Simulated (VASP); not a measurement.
# MgSe (Fm-3m) in VASP: settings compared

MgSe is run at these levels: r2SCAN, PBE; tasks: single point.

All numbers are computed with VASP 6.6.1; they aren't measurements. Logs are shortened: lines on timing, memory, paths and dates and some standing lists are left out, and cuts for length are marked.

**1. The cell of the first run**

The structure is cubic, space group Fm-3m (No. 225). The conventional cell has a = 5.508 Å, b = 5.508 Å, c = 5.508 Å, α = 90.00°, β = 90.00°, γ = 90.00°. Mg (site symmetry m-3m) has 6 Se at 2.75 Å within 3.6 Å. Within 3.6 Å of Se (site symmetry m-3m) lie 6 Mg at 2.75 Å.

**2. Single point, r2SCAN (20.89 Å³/atom)**

File POSCAR:

```
MgSe
1.0
    0.0000000000      2.7542209028      2.7542209028
    2.7542209028      0.0000000000      2.7542209028
    2.7542209028      2.7542209028      0.0000000000
Mg Se
1 1
Direct
    0.0000000000      0.0000000000      0.0000000000
    0.5000000000      0.5000000000      0.5000000000
```

File INCAR.step1:

```
ALGO = Normal ; EDIFF = 1E-5
ENCUT = 660 ; GGA = PE
GGA_COMPAT = False ; ISMEAR = 0
LASPH = True ; LCHARG = False
LREAL = False ; LWAVE = True
NBANDS = 11 ; NELM = 120
PREC = Accurate ; SIGMA = 0.05
```

File INCAR.step2:

```
ALGO = Normal ; EDIFF = 1E-6
ENCUT = 660 ; GGA_COMPAT = False
ISIF = 2 ; ISMEAR = 0
ISTART = 1 ; LASPH = True
LCHARG = False ; LMIXTAU = True
LREAL = False ; LWAVE = False
METAGGA = R2SCAN ; NBANDS = 11
NELM = 120 ; PREC = Accurate
SIGMA = 0.05
```

File KPOINTS:

```
k-points
0
Gamma
  8 8 8
```

Potentials or basis: VASP PAW PBE potentials, release 64 (Mg, Se).

Launch:

```console
$ cat potpaw_PBE.64/Mg/POTCAR potpaw_PBE.64/Se/POTCAR > POTCAR
$ cp INCAR.step1 INCAR
$ mpirun -np 1 vasp_std > vasp.out
$ cp INCAR.step2 INCAR
$ mpirun -np 1 vasp_std > vasp.out
```

OUTCAR:

```text
EDIFF = 1E-6
   ENCUT = 660
   ISIF = 2
   ISMEAR = 0
   ISTART = 1
   LASPH = True
   LREAL = False
   METAGGA = R2SCAN
   NELM = 120
   PREC = Accurate

 ion  position               nearest neighbor table
   1  0.000  0.000  0.000-   2 2.75   2 2.75   2 2.75   2 2.75   2 2.75   2 2.75
   2  0.500  0.500  0.500-   1 2.75   1 2.75   1 2.75   1 2.75   1 2.75   1 2.75

  LATTYP: Found a face centered cubic cell.
 ALAT       =     5.5084418056

  Lattice vectors:

 A1 = (   0.0000000000,   2.7542209028,   2.7542209028)
 A2 = (   2.7542209028,   0.0000000000,   2.7542209028)
 A3 = (   2.7542209028,   2.7542209028,   0.0000000000)

Analysis of symmetry for initial positions (statically):
=====================================================================
 Subroutine PRICEL returns:
 Original cell was already a primitive cell.

 Routine SETGRP: Setting up the symmetry group for a
 face centered cubic supercell.

 Subroutine GETGRP returns: Found 48 space group operations
 (whereof 48 operations were pure point group operations)
 out of a pool of 48 trial point group operations.

The static configuration has the point symmetry O_h .

Analysis of symmetry for dynamics (positions and initial velocities):
=====================================================================
 Subroutine PRICEL returns:
 Original cell was already a primitive cell.

 Routine SETGRP: Setting up the symmetry group for a
 face centered cubic supercell.

 Subroutine GETGRP returns: Found 48 space group operations
 (whereof 48 operations were pure point group operations)
 out of a pool of 48 trial point group operations.

The dynamic configuration has the point symmetry O_h .

 Subroutine INISYM returns: Found 48 space group operations
 (whereof 48 operations are pure point group operations),
 and found     1 'primitive' translations

----------------------------------------------------------------------------------------

                                     Primitive cell

  volume of cell :      41.7856

  direct lattice vectors                    reciprocal lattice vectors
     0.000000000  2.754220903  2.754220903    -0.181539542  0.181539542  0.181539542
     2.754220903  0.000000000  2.754220903     0.181539542 -0.181539542  0.181539542
     2.754220903  2.754220903  0.000000000     0.181539542  0.181539542 -0.181539542

  length of vectors
     3.895056555  3.895056555  3.895056555     0.314435710  0.314435710  0.314435710

  position of ions in fractional coordinates (direct lattice)
     0.000000000  0.000000000  0.000000000
     0.500000000  0.500000000  0.500000000

  ion indices of the primitive-cell ions
   primitive index   ion index
                 1           1
                 2           2

----------------------------------------------------------------------------------------

 KPOINTS: k-points

Automatic generation of k-mesh.
 Grid dimensions read from file:
 generate k-points for:    8    8    8

 Generating k-lattice:

  Cartesian coordinates                     Fractional coordinates (reciprocal lattice)
    -0.022692443  0.022692443  0.022692443     0.125000000  0.000000000  0.000000000
     0.022692443 -0.022692443  0.022692443     0.000000000  0.125000000  0.000000000
     0.022692443  0.022692443 -0.022692443     0.000000000  0.000000000  0.125000000

  Length of vectors
     0.039304464  0.039304464  0.039304464

  Shift w.r.t. Gamma in fractional coordinates (k-lattice)
     0.000000000  0.000000000  0.000000000

 Subroutine IBZKPT returns following result:
 ===========================================

 Found     29 irreducible k-points:

 Following reciprocal coordinates:
            Coordinates               Weight
  0.000000  0.000000  0.000000      1.000000
  0.125000  0.000000  0.000000      8.000000
  0.250000  0.000000  0.000000      8.000000
  0.375000  0.000000  0.000000      8.000000
  0.500000  0.000000  0.000000      4.000000
  0.125000  0.125000  0.000000      6.000000
[... 16 lines left out ...]
  0.500000  0.250000  0.125000     48.000000
 -0.375000  0.250000  0.125000     24.000000
 [... further k-points ...]
   k-points           NKPTS =     29   k-points in BZ     NKDIM =     29   number of bands    NBANDS=     11
   number of dos      NEDOS =    301   number of ions     NIONS =      2
   total plane-waves  NPLWV =  46656
   dimension x,y,z NGX =    36 NGY =   36 NGZ =   36
   dimension x,y,z NGXF=    72 NGYF=   72 NGZF=   72
   ions per type =               1   1
   NGX,Y,Z   is equivalent  to a cutoff of  15.37, 15.37, 15.37 a.u.
   NGXF,Y,Z  is equivalent  to a cutoff of  30.73, 30.73, 30.73 a.u.
 SYSTEM =  unknown system
   PREC   = accura    normal or accurate (medium, high low for compatibility)
   ISTART =      1    job   : 0-new  1-cont  2-samecut
   ICHARG =      0    charge: 1-file 2-atom 10-const
   ISPIN  =      1    spin polarized calculation?
   LNONCOLLINEAR =      F non collinear calculations
   LSORBIT =      F    spin-orbit coupling
   LASPH  =      T    aspherical Exc in radial PAW
   ENCUT  =  660.0 eV  48.51 Ry    6.96 a.u.   8.16  8.16  8.16*2*pi/ulx,y,z
   NELM   =    120;   NELMIN=  2; NELMDL=  0     # of ELM steps
   EDIFF  = 0.1E-05   stopping-criterion for ELM
   LREAL  =      F    real-space projection
[... 7 lines left out ...]
   TEBEG  =    0.0;   TEEND  =   0.0 temperature during run
   PSTRESS=    0.0 pullay stress
   NELECT =       8.0000    total number of electrons
   NUPDOWN=      -1.0000    fix difference up-down
   EMIN   =  10.00;   EMAX   =-10.00  energy-range for DOS
   EFERMI =   0.00;   METHOD = LEGACY
   ISMEAR =     0;   SIGMA  =   0.05  broadening in eV -4-tet -1-fermi 0-gaus
   EFERMI_NEDOS =   21; number of points for ismear=-14 and -15
   IALGO  =     38    algorithm
   IMIX   =      4    mixing-type and parameters
     AMIX     =   0.40;   BMIX     =  1.00
     AMIX_MAG =   1.60;   BMIX_MAG =  1.00
  volume/ion in A,a.u.               =      20.89       140.99
  Fermi-wavevector in a.u.,A,eV,Ry     =   0.943545  1.783042 12.112962  0.890278
  Thomas-Fermi vector in A             =   2.071263
   LORBIT       =      0    0 simple, 1 ext, 2 COOP (PROOUT), +10 PAW based schemes
   METAGGA = R2SCAN    functional components
   LHFCALC =     F    Hartree Fock is set to
   AEXX    =    0.0000 exact exchange contribution
   IVDW    =     0    specifies the selected vdW correction
   LEPSILON=     F    determine dielectric tensor
   LRPA    =     F    only Hartree local field effects (RPA)
 non-spin polarized calculation
 Gauss-broadening in eV      SIGMA  =   0.05
  energy-cutoff  :      660.00
  volume of cell :       41.79
 maximum number of plane-waves:      1639
 NGX is ok and might be reduce to    36

 number of electron       8.0000000 magnetization

 Free energy of the ion-electron system (eV)
  ---------------------------------------------------
  ext. energy  EPLUGINS =         0.00000000
  ---------------------------------------------------
  free energy    TOTEN  =       -21.37659881 eV

  energy without entropy =      -21.37659881  energy(sigma->0) =      -21.37659881

 E-fermi :   2.9988     XC(G=0):  -9.7206

 val. band max:        2.7082435270   @ k =   0.0000   0.0000   0.0000
 cond. band min:       5.1141179483   @ k =   0.5000   0.5000   0.0000
 fundamental gap:      2.4058744214
 Fermi energy:         2.9988362037

 k-point     1 :       0.0000    0.0000    0.0000
  band No.  band energies     occupation
      1     -10.5031      2.00000
      2       2.7082      2.00000
      3       2.7082      2.00000
      4       2.7082      2.00000
      5       5.9798      0.00000
      6      10.7446      0.00000
      7      10.7446      0.00000
      8      10.7446      0.00000
      9      13.2188      0.00000
     10      13.2188      0.00000
     11      14.6394      0.00000

 k-point     2 :       0.1250    0.0000    0.0000
  band No.  band energies     occupation
      1     -10.3729      2.00000
      2       1.5849      2.00000
      3       2.6103      2.00000
      4       2.6104      2.00000
      5       6.8808      0.00000
      6      10.4472      0.00000
      7      10.9649      0.00000
      8      10.9649      0.00000
      9      12.2815      0.00000
     10      12.2815      0.00000
     11      14.3286      0.00000

 k-point     3 :       0.2500    0.0000    0.0000
  band No.  band energies     occupation
      1     -10.0257      2.00000
      2      -0.1781      2.00000
      3       2.3963      2.00000
      4       2.3963      2.00000
      5       7.4762      0.00000
      6      10.3684      0.00000
      7      10.3684      0.00000
      8      11.1031      0.00000
      9      12.9424      0.00000
     10      12.9424      0.00000
     11      13.5752      0.00000

 k-point     4 :       0.3750    0.0000    0.0000
  band No.  band energies     occupation
      1      -9.6152      2.00000
      2      -1.5583      2.00000
      3       2.2073      2.00000
      4       2.2073      2.00000
      5       7.3022      0.00000
      6       9.6386      0.00000
      7       9.6386      0.00000
      8      12.1349      0.00000
      9      13.8535      0.00000
     10      14.9221      0.00000
     11      14.9221      0.00000
[... 239 lines left out ...]
 k-point    22 :       0.3750    0.2500    0.1250
  band No.  band energies     occupation
      1      -9.7562      2.00000
      2      -0.4321      2.00000
      3       1.2322      2.00000
      4       2.0323      2.00000
      5       8.1564      0.00000
      6       9.3792      0.00000
      7       9.6269      0.00000
      8      11.7355      0.00000
      9      12.8962      0.00000
     10      15.8816      0.00000
     11      16.5100      0.00000

 k-point    23 :       0.5000    0.2500    0.1250
  band No.  band energies     occupation
      1      -9.4127      2.00000
      2      -1.2231      2.00000
      3       0.7061      2.00000
      4       1.7104      2.00000
      5       8.0484      0.00000
      6       9.0359      0.00000
      7      10.5622      0.00000
      8      11.6406      0.00000
      9      14.3160      0.00000
     10      16.2445      0.00000
     11      17.0253      0.00000

 k-point    24 :      -0.3750    0.2500    0.1250
  band No.  band energies     occupation
      1      -9.2533      2.00000
      2      -1.5802      2.00000
      3       0.5687      2.00000
      4       1.5406      2.00000
      5       8.0209      0.00000
      6       8.7468      0.00000
      7      11.0468      0.00000
      8      12.4293      0.00000
      9      14.5470      0.00000
     10      15.2700      0.00000
     11      17.7431      0.00000

 [... further k-points ...]

------------------------ aborting loop because EDIFF is reached ----------------------------------------

  FORCE on cell =-STRESS in cart. coord.  units (eV):
  Direction    XX          YY          ZZ          XY          YZ          ZX
  --------------------------------------------------------------------------------------
  -------------------------------------------------------------------------------------
  Total       -0.4027408     -0.4027408     -0.4027408      0.0000000      0.0000000      0.0000000
  in kB      -15.4422242    -15.4422242    -15.4422242      0.0000000      0.0000000      0.0000000
  external PRESSURE =     -15.4422242 kB  Pullay stress =       0.0000000 kB

 VOLUME and BASIS-vectors are now :
 -----------------------------------------------------------------------------
  energy-cutoff  :      660.00
  volume of cell :       41.79
      direct lattice vectors                 reciprocal lattice vectors
     0.000000000  2.754220903  2.754220903    -0.181539542  0.181539542  0.181539542
     2.754220903  0.000000000  2.754220903     0.181539542 -0.181539542  0.181539542
     2.754220903  2.754220903  0.000000000     0.181539542  0.181539542 -0.181539542

 POSITION                                       TOTAL-FORCE (eV/Angst)
 -----------------------------------------------------------------------------------
      0.00000      0.00000      0.00000         0.000000     -0.000000     -0.000000
      2.75422      2.75422      2.75422         0.000000      0.000000      0.000000
 -----------------------------------------------------------------------------------
    total drift:                                0.000000      0.000000      0.000000

  FREE ENERGIE OF THE ION-ELECTRON SYSTEM (eV)
  ---------------------------------------------------
  free  energy   TOTEN  =       -21.3765988064 eV

  energy  without entropy=      -21.3765988064  energy(sigma->0) =      -21.37659881
```

It took 2.4 min on 1 thread of Intel Xeon 8259CL, shared host; peak memory 0.22 GiB.

Results:

| Item | Value |
| --- | --- |
| Free energy | -21.3766 eV |
| Pressure | -1.5 GPa |
| Band gap on the k mesh | 2.41 eV (least direct gap 3.27 eV) |

Levels at points of the mesh, in eV from the valence-band top:
```csv
k point,band 1,band 2,band 3,band 4,band 5,band 6,band 7,band 8
"(0.00, 0.00, 0.00)",-13.21,0.00,0.00,0.00,3.27,8.04,8.04,8.04
"(0.50, 0.00, 0.00)",-12.13,-4.80,-0.57,-0.57,4.48,6.67,6.67,9.41
"(0.50, 0.50, 0.00)",-11.81,-4.15,-1.74,-1.74,2.41,4.62,12.53,12.99
```

Caveat: the PAW data sets were made with another functional, which shifts forces and pressure a little. r2SCAN opens gaps a little over a GGA but as a rule still falls short of measured ones.

**3. Single point, r2SCAN (21.30 Å³/atom)**

This run uses another cell than the first one, of 21.30 Å³/atom.

File POSCAR:

```
MgSe
1.0
    0.0000000000      2.7721059552      2.7721059552
    2.7721059552      0.0000000000      2.7721059552
    2.7721059552      2.7721059552      0.0000000000
Mg Se
1 1
Direct
    0.0000000000      0.0000000000      0.0000000000
    0.5000000000      0.5000000000      0.5000000000
```

File INCAR.step1:

```
PREC = Accurate
ENCUT = 660
ISMEAR = 0
SIGMA = 0.05
LREAL = F
LASPH = T
NELM = 120
NBANDS = 11
GGA = PE
ALGO = Normal
EDIFF = 1E-5
LWAVE = T
LCHARG = F
GGA_COMPAT = F
```

File INCAR.step2:

```
PREC = Accurate
ENCUT = 660
EDIFF = 1E-6
ISMEAR = 0
SIGMA = 0.05
LREAL = F
LASPH = T
NELM = 120
ALGO = Normal
ISIF = 2
LWAVE = F
LCHARG = F
METAGGA = R2SCAN
LMIXTAU = T
NBANDS = 11
ISTART = 1
GGA_COMPAT = F
```

File KPOINTS:

```
regular mesh
0
Gamma
  8 8 8
```

Potentials or basis: VASP PAW PBE potentials, release 64 (Mg, Se).

Launch:

```console
$ cat potpaw_PBE.64/Mg/POTCAR potpaw_PBE.64/Se/POTCAR > POTCAR
$ cp INCAR.step1 INCAR
$ mpirun -np 1 vasp_std > vasp.out
$ cp INCAR.step2 INCAR
$ mpirun -np 1 vasp_std > vasp.out
```

Run time: 2.3 min. Hardware: 1 thread of Intel Xeon 8259CL, shared host; peak memory 0.22 GiB.

Results (log left out):

```
Free energy            : -21.3657 eV
Pressure               : -2.7 GPa
Band gap on the k mesh : 2.37 eV (least direct gap 3.14 eV)
```

Levels at points of the mesh, in eV from the valence-band top:
```tsv
k point	band 2	band 3	band 4	band 5	band 6	band 7
(0.00, 0.00, 0.00)	0.00	0.00	0.00	3.14	8.04	8.04
(0.50, 0.00, 0.00)	-4.70	-0.55	-0.55	4.45	6.64	6.64
(0.50, 0.50, 0.00)	-4.05	-1.70	-1.70	2.37	4.67	12.34
```

Caveat: the PAW data sets were made with another functional, which shifts forces and pressure a little.

(Part 1 of 2 ends here.)
